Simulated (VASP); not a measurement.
# KCrF3 (Pm-3m) in VASP: single point with LDA+U

Aim: the single point of KCrF3 with LDA+U.

All numbers are computed with VASP 6.6.1; they aren't measurements. Logs are shortened: lines on timing, memory, paths and dates and some standing lists are left out, and cuts for length are marked.

### 1 The cell of the first run

Symmetry: Pm-3m, No. 221, cubic system. Conventional cell: a = 4.263 Å, b = 4.263 Å, c = 4.263 Å, α = 90.00°, β = 90.00°, γ = 90.00°. Cr (site symmetry m-3m) has 6 F at 2.13 Å within 2.8 Å. F (site symmetry 4/mmm) has 2 Cr at 2.13 Å within 2.8 Å. Within 4.0 Å of K (site symmetry m-3m) lie 12 F at 3.01 Å and 8 Cr at 3.69 Å.

### 2 Single point, LDA+U, collinear spin, ferromagnetic start

File POSCAR:

```
KCrF3
1.0
    4.2625071700      0.0000000000      0.0000000000
    0.0000000000      4.2625071700      0.0000000000
    0.0000000000      0.0000000000      4.2625071700
Cr F K
1 3 1
Direct
    0.0000000000      0.0000000000      0.0000000000
    0.5000000000      0.0000000000      0.0000000000
    0.0000000000      0.5000000000      0.0000000000
    0.0000000000      0.0000000000      0.5000000000
    0.5000000000      0.5000000000      0.5000000000
```

File INCAR.step1:

```
SYSTEM = KCrF3
PREC = Accurate
ENCUT = 520
EDIFF = 1E-6
ISMEAR = -1
SIGMA = 0.0394
LREAL = .FALSE.
LASPH = .TRUE.
NELM = 200
ALGO = Normal
ISIF = 2
LWAVE = .FALSE.
LCHARG = .TRUE.
ISPIN = 2
MAGMOM = 4 0 0 0 0
LMAXMIX = 4
LDAU = .TRUE.
LDAUTYPE = 2
LDAUL = 2 -1 -1
LDAUU = 4.28 0 0
LDAUJ = 0 0 0
LDAUPRINT = 1
GGA = CA
NBANDS = 33
ISYM = 0
GGA_COMPAT = .FALSE.
NEDOS = 2001
LORBIT = 11
```

File KPOINTS.step1:

```
Automatic mesh
0
G
  4 4 4
  0 0 0
```

File INCAR.step2:

```
SYSTEM = KCrF3
PREC = Accurate
ENCUT = 520
EDIFF = 1E-6
ISMEAR = -5
SIGMA = 0.0394
LREAL = .FALSE.
LASPH = .TRUE.
NELM = 200
ALGO = Normal
ISIF = 2
LWAVE = .FALSE.
LCHARG = .FALSE.
ISPIN = 2
MAGMOM = 4 0 0 0 0
LORBIT = 11
LMAXMIX = 4
LDAU = .TRUE.
LDAUTYPE = 2
LDAUL = 2 -1 -1
LDAUU = 4.28 0 0
LDAUJ = 0 0 0
LDAUPRINT = 1
GGA = CA
NBANDS = 33
NEDOS = 1001
ICHARG = 11
ISYM = 0
GGA_COMPAT = .FALSE.
```

File KPOINTS.step2:

```
Automatic mesh
0
G
  6 6 6
  0 0 0
```

Potentials or basis: VASP PAW LDA potentials, release 64 (Cr_pv, F, K_sv).

Run with:

```sh
cat potpaw_LDA.64/Cr_pv/POTCAR potpaw_LDA.64/F/POTCAR potpaw_LDA.64/K_sv/POTCAR > POTCAR
cp INCAR.step1 INCAR
cp KPOINTS.step1 KPOINTS
mpirun -np 1 vasp_std > vasp.out
cp INCAR.step2 INCAR
cp KPOINTS.step2 KPOINTS
mpirun -np 1 vasp_std > vasp.out
```

OUTCAR:

```text
SYSTEM = KCrF3
   PREC = Accurate
   ENCUT = 520
   EDIFF = 1E-6
   ISMEAR = -5
   LREAL = .FALSE.
   LASPH = .TRUE.
   NELM = 200
   ISIF = 2
   ISPIN = 2
   LORBIT = 11
   GGA = CA
   ICHARG = 11
   ISYM = 0

 ion  position               nearest neighbor table
   1  0.000  0.000  0.000-   2 2.13   3 2.13   4 2.13   4 2.13   3 2.13   2 2.13
   2  0.500  0.000  0.000-   1 2.13   1 2.13
   3  0.000  0.500  0.000-   1 2.13   1 2.13
   4  0.000  0.000  0.500-   1 2.13   1 2.13
   5  0.500  0.500  0.500-

IMPORTANT INFORMATION: All symmetrisations will be switched off!
NOSYMM: (Re-)initialisation of all symmetry stuff for point group C_1.

----------------------------------------------------------------------------------------

                                     Primitive cell

  volume of cell :      77.4454

  direct lattice vectors                    reciprocal lattice vectors
     4.262507170  0.000000000  0.000000000     0.234603711  0.000000000  0.000000000
     0.000000000  4.262507170  0.000000000     0.000000000  0.234603711  0.000000000
     0.000000000  0.000000000  4.262507170     0.000000000  0.000000000  0.234603711

  length of vectors
     4.262507170  4.262507170  4.262507170     0.234603711  0.234603711  0.234603711

  position of ions in fractional coordinates (direct lattice)
     0.000000000  0.000000000  0.000000000
     0.500000000  0.000000000  0.000000000
     0.000000000  0.500000000  0.000000000
     0.000000000  0.000000000  0.500000000
     0.500000000  0.500000000  0.500000000

  ion indices of the primitive-cell ions
   primitive index   ion index
                 1           1
                 2           2
                 3           3
                 4           4
                 5           5

----------------------------------------------------------------------------------------

 KPOINTS: Automatic mesh

Automatic generation of k-mesh.
 Grid dimensions read from file:
[... 134 lines left out ...]
  o =  0.0643  v =  0.0000  0.0000  0.0000  0.0000  0.0000 -0.0000  0.0000  0.6613 -0.0000  0.7501      0.0000  0.0000  0.0000  0.0000  0.0000  0.0000  0.0000  0.0000  0.0000  0.0000
  o =  0.5717  v =  0.0000 -0.0000 -0.5115  0.0000  0.8593  0.0000  0.0000  0.0000  0.0000  0.0000      0.0000  0.0000  0.0000  0.0000  0.0000  0.0000  0.0000  0.0000  0.0000  0.0000
  o =  0.5718  v = -0.0000  0.0000 -0.8593 -0.0000 -0.5115  0.0000  0.0000  0.0000  0.0000  0.0000      0.0000  0.0000  0.0000  0.0000  0.0000  0.0000  0.0000  0.0000  0.0000  0.0000
  o =  0.9387  v = -0.0235 -0.1011 -0.0000 -0.9946  0.0000  0.0000  0.0000  0.0000  0.0000  0.0000      0.0000  0.0000  0.0000  0.0000  0.0000  0.0000  0.0000  0.0000  0.0000  0.0000
  o =  0.9387  v =  0.0776  0.9917  0.0000 -0.1027  0.0000  0.0000  0.0000  0.0000  0.0000  0.0000      0.0000  0.0000  0.0000  0.0000  0.0000  0.0000  0.0000  0.0000  0.0000  0.0000
  o =  0.9387  v =  0.9967 -0.0796 -0.0000 -0.0155 -0.0000  0.0000  0.0000  0.0000  0.0000  0.0000      0.0000  0.0000  0.0000  0.0000  0.0000  0.0000  0.0000  0.0000  0.0000  0.0000

 number of electron      41.9999968 magnetization       4.0000000

 Free energy of the ion-electron system (eV)
  ---------------------------------------------------
  ext. energy  EPLUGINS =         0.00000000
  ---------------------------------------------------
  free energy    TOTEN  =       -28.57491494 eV

  energy without entropy =      -28.57491494  energy(sigma->0) =      -28.57491494

 E-fermi :   2.7553     XC(G=0):  -9.8900

 val. band max:        2.6836431361   @ k =   0.1667   0.5000   0.5000
 cond. band min:       2.7667864711   @ k =   0.0000   0.0000   0.5000
 fundamental gap:      0.0831433350
 Fermi energy:         2.7553019718

 spin component 1

 k-point     1 :       0.0000    0.0000    0.0000
  band No.  band energies     occupation
      1     -41.1501      1.00000
      2     -41.1501      1.00000
      3     -41.1501      1.00000
      4     -27.7678      1.00000
      5     -21.5344      1.00000
      6     -21.1555      1.00000
[... 1721 lines left out ...]
     32      12.0400      0.00000
     33      12.4008      0.00000

 [... further k-points ...]

------------------------ aborting loop because EDIFF is reached ----------------------------------------

  FORCE on cell =-STRESS in cart. coord.  units (eV):
  Direction    XX          YY          ZZ          XY          YZ          ZX
  --------------------------------------------------------------------------------------
  -------------------------------------------------------------------------------------
  Total       -4.1629639     -4.1506469     -4.1496782     -0.0003959      0.0004155      0.0003994
  in kB      -86.1227434    -85.8679313    -85.8478923     -0.0081893      0.0085956      0.0082626
  external PRESSURE =     -85.9461890 kB  Pullay stress =       0.0000000 kB

 VOLUME and BASIS-vectors are now :
 -----------------------------------------------------------------------------
  energy-cutoff  :      520.00
  volume of cell :       77.45
      direct lattice vectors                 reciprocal lattice vectors
     4.262507170  0.000000000  0.000000000     0.234603711  0.000000000  0.000000000
     0.000000000  4.262507170  0.000000000     0.000000000  0.234603711  0.000000000
     0.000000000  0.000000000  4.262507170     0.000000000  0.000000000  0.234603711

 POSITION                                       TOTAL-FORCE (eV/Angst)
 -----------------------------------------------------------------------------------
      0.00000      0.00000      0.00000        -0.000002      0.000001     -0.000000
      2.13125      0.00000      0.00000        -0.000000     -0.000004     -0.000001
      0.00000      2.13125      0.00000        -0.000011      0.000000      0.000004
      0.00000      0.00000      2.13125         0.000013      0.000004      0.000000
      2.13125      2.13125      2.13125        -0.000000     -0.000002     -0.000003
 -----------------------------------------------------------------------------------
    total drift:                               -0.000001     -0.000002     -0.000002

  FREE ENERGIE OF THE ION-ELECTRON SYSTEM (eV)
  ---------------------------------------------------
  free  energy   TOTEN  =       -28.5749149379 eV

  energy  without entropy=      -28.5749149379  energy(sigma->0) =      -28.57491494

 total charge

# of ion       s       p       d       tot
------------------------------------------
    1        0.160   6.146   4.121  10.428
    2        1.724   4.324   0.000   6.048
    3        1.724   4.323   0.000   6.047
    4        1.724   4.323   0.000   6.047
    5        1.949   5.556   0.017   7.521
--------------------------------------------------
tot          7.281  24.672   4.138  36.091

 magnetization (x)

# of ion       s       p       d       tot
------------------------------------------
    1        0.020   0.015   3.779   3.814
    2        0.003  -0.014   0.000  -0.010
    3        0.003  -0.014   0.000  -0.011
    4        0.003  -0.014   0.000  -0.011
    5       -0.000   0.000   0.001   0.001
--------------------------------------------------
tot          0.031  -0.027   3.779   3.783
```

OSZICAR.step1:

```text
N       E                     dE             d eps       ncg     rms          rms(c)
DAV:   1     0.436002885823E+03    0.43600E+03   -0.22024E+04  4752   0.128E+03
DAV:   2     0.713993241705E+00   -0.43529E+03   -0.41476E+03  5286   0.395E+02
DAV:   3    -0.283023800376E+02   -0.29016E+02   -0.28674E+02  5986   0.107E+02
[... 10 lines left out ...]
DAV:  14    -0.285419230558E+02    0.35925E-03   -0.36896E-04  5902   0.387E-02    0.178E-01
DAV:  15    -0.285418163415E+02    0.10671E-03   -0.40452E-04  6052   0.573E-02    0.379E-02
DAV:  16    -0.285418262328E+02   -0.98913E-05   -0.29468E-05  5888   0.297E-02    0.140E-02
DAV:  17    -0.285418291506E+02   -0.29178E-05   -0.96795E-06  5165   0.103E-02    0.198E-02
DAV:  18    -0.285418274003E+02    0.17503E-05   -0.57204E-06  3184   0.630E-03    0.662E-03
DAV:  19    -0.285418272801E+02    0.12019E-06   -0.17614E-06  2893   0.289E-03
   1 F= -.28541827E+02 E0= -.28533010E+02  d E =-.176343E-01  mag=     4.0000
```

Wall time 4.3 min (1 thread of Oxide Virtual Turin-like, shared host); peak memory 0.44 GiB.

Results:

```yaml
Net_moment: 4.00 μB per cell
Site_moments: Cr +3.81; F -0.01; K +0.00 μB
Valence_electrons_inside_the_program's_atomic_spheres: Cr 10.43; F 6.05; K 7.52
```

Eigenvalues of the final occupation matrices:
| site | spin | trace | eigenvalues |
| --- | --- | --- | --- |
| site 1 d | 1 | 3.96 | 0.57 0.57 0.94 0.94 0.94 |
| site 1 d | 2 | 0.18 | 0.02 0.02 0.02 0.06 0.06 |

Caveat: the k points lie up to 0.37 Å⁻¹ apart; a cell with one magnetic atom can't hold antiferromagnetic order, which such compounds often take.
